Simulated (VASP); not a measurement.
MoS2, 3 atoms in the cell. The cell holds a slab with vacuum, 3 atoms: a = 3.169 Å, b = 3.169 Å, c = 19.266 Å, α = 90.00°, β = 90.00°, γ = 120.00°. 

```yaml
Program: VASP 6.6.1
Task: single point
Functional: PBE
Potentials_or_basis: VASP PAW PBE potentials, release 64 (S, Mo_sv)
Cutoff: 400 eV
k_mesh: 18 × 18 × 1
Occupations: gaussian, width 0.01 eV
Spin: no spin polarisation
Dipole_correction: yes
Further_INCAR_settings: ALGO = Normal; EDIFF = 1e-06; NBANDS = 20; NELMDL = -8
```

Potentials or basis: VASP PAW PBE potentials, release 64 (S, Mo_sv).

The run is started by

```sh
$ cat potpaw_PBE.64/S/POTCAR potpaw_PBE.64/Mo_sv/POTCAR > POTCAR
$ mpirun -np 1 vasp_std > vasp.out
```

Hardware: 1 thread of Intel(R) Xeon(R) 6975P-C (Granite Rapids), on a shared host.

**Question.** How long does it take, and how much memory?

**Answer.** Wall time 86 s on 1 thread of Intel(R) Xeon(R) 6975P-C (Granite Rapids) (shared host), peak memory 0.26 GiB. Counts: scf iterations 25, k points 37.
